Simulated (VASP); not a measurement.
Here is a VASP 6.6.1 calculation.

File INCAR:

```
PREC = Accurate
ENCUT = 600
EDIFF = 1E-6
ISMEAR = 0
SIGMA = 0.05
LREAL = F
LASPH = T
NELM = 200
ALGO = Normal
ISIF = 2
LWAVE = F
LCHARG = T
ISPIN = 2
MAGMOM = 3
LORBIT = 11
LMAXMIX = 6
GGA = PS
LELF = T
LVHAR = T
NBANDS = 17
GGA_COMPAT = F
```

The input KPOINTS:

```
regular mesh
0
Gamma
  6 6 6
```

POSCAR

```
Nd
1.0
    0.0000000000      2.4585000000      2.4585000000
    2.4585000000      0.0000000000      2.4585000000
    2.4585000000      2.4585000000      0.0000000000
Nd
1
Direct
    0.0000000000      0.0000000000      0.0000000000
```

Potentials or basis: VASP PAW PBE potentials, release 64 (Nd).

Run with:

```console
$ cat potpaw_PBE.64/Nd/POTCAR > POTCAR
$ mpirun -np 1 vasp_std > vasp.out
```

Question: Estimate the pressure.

Answer: -2.4 GPa.

Question: What does it give for the site moments?

Answer: Nd +3.22 μB.

Question: What does it give for the net moment?

Answer: 3.77 μB per cell.

Caveat: the k points lie up to 0.37 Å⁻¹ apart; the magnetic or orbital state may not be the lowest; the PAW data sets were made with another functional, which shifts forces and pressure a little. The state reached can hang on the start; a lower one may exist.

The PBEsol single point behind this took 42 s (wall time) on one MPI rank of Intel Xeon (Emerald Rapids). The host was shared, so the time is rough.
